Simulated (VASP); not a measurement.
# C: single point with LDA

Crystal: C.

```
CELL_PARAMETERS angstrom
1.22803 0.70900 3.34701
-1.22803 0.70900 3.34701
0.00000 -1.41800 3.34701
ATOMIC_POSITIONS crystal
C 0.08094 0.16731 0.19893
C 0.83600 0.83600 0.83600
```

This cell differs from its parent crystal: atom 1 (C) moved by (-0.150, -0.150) A along [1 1 0] and z.

```
Program                : VASP 6.6.1
Task                   : single point
Functional             : LDA
Potentials or basis    : VASP PAW LDA potentials, release 64 (C)
Cutoff                 : 520 eV
k mesh                 : 12 × 12 × 12
Occupations            : gaussian, width 0.05 eV
Spin                   : no spin polarisation
Dipole correction      : no
Further INCAR settings : ALGO = Normal; EDIFF = 1e-06; NBANDS = 11
```

```yaml
Pressure: 2.6 GPa
Largest_force: 7.231 eV/Å
```

Forces in eV/Å, atoms in the order of the input:
```
C    3.893  5.282  3.039
C   -3.893 -5.282 -3.039
```

Stress tensor (GPa, compression positive):
```
-2.46 -7.70 -7.13
-7.70 17.61 -9.71
-7.13 -9.71 -7.28
```

Run time: 84 s on 1 thread of Intel(R) Xeon(R) 6975P-C (Granite Rapids), with other jobs on the host, peak memory 0.24 GiB.

Caveat: the cell differs from its parent crystal (atom 1 (C) moved by (-0.150, -0.150) A along [1 1 0] and z); the stress differs along the axes, from -7 to 18 GPa; forces of over 1 eV/Å act on the atoms, so gaps and moduli don't describe the material at rest.
